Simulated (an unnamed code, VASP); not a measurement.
# Two plane-wave programs on Zr3TiC4

```
CELL_PARAMETERS angstrom
3.27898 0.00000 0.00000
0.00000 3.27898 0.00000
0.00000 0.00000 9.23276
ATOMIC_POSITIONS crystal
Zr 0.00000 0.00000 0.74273
Zr 0.50000 0.50000 0.00000
Zr 0.00000 0.00000 0.25727
Ti 0.50000 0.50000 0.50000
C 0.00000 0.00000 0.00000
C 0.50000 0.50000 0.26029
C 0.00000 0.00000 0.50000
C 0.50000 0.50000 0.73971
```

Alike in both runs: task single point; functional PBE; k mesh 6 × 6 × 2; occupations gaussian, width 0.1 eV; collinear spin.

```csv
,VASP,unnamed code
version,VASP 6.6.1,unnamed code
potentials or method,"VASP PAW PBE potentials, release 64 (Zr_sv, Ti_sv, C)","scalar-relativistic, plane waves, PAW"
plane-wave cutoff (eV),600,420
valence electrons in the cell,64,64
```

|  | VASP | unnamed code | unnamed code less VASP |
| --- | --- | --- | --- |
| gap on the k mesh at the Fermi level (eV) | none | none | - |
| pressure (GPa) | 0.2 | 0.0 | -0.17 |
| traceless stress, the component that is largest in VASP (GPa) | -0.07 | -0.09 | -0.016 |
| rms of the force components (eV/Å) | 0.010 | 0.009 | -0.0009 |
| net moment per atom (μB) | 0.00 | 0.00 | 0.000 |

Atom by atom the forces differ by 0.002 eV/Å (rms over components). A gap of «none» marks a metal or a gap that the smearing closes. The functional is the same, so the differences come from potentials, cutoffs and numerics. The unnamed code's warnings: seeded moment not kept.

Time and hardware:

|  | VASP | unnamed code |
| --- | --- | --- |
| wall time | not given | 15 s |
| run on | 1 core | 1 thread |
| processor | virtual AMD Turin | Arm Neoverse V2 |
| launch command | `mpirun -np 1 vasp_std > vasp.out` | `dft run input.yaml --threads 1 --pin off --max-ram 2560MiB --backend cpu --events-out ev --progress --plain --runs-dir out` |

Each time is that of a single run on a host shared with other jobs, which can slow it. A run may also have computed things that aren't shown. The unnamed code was a development build. These times show the scale of the cost.
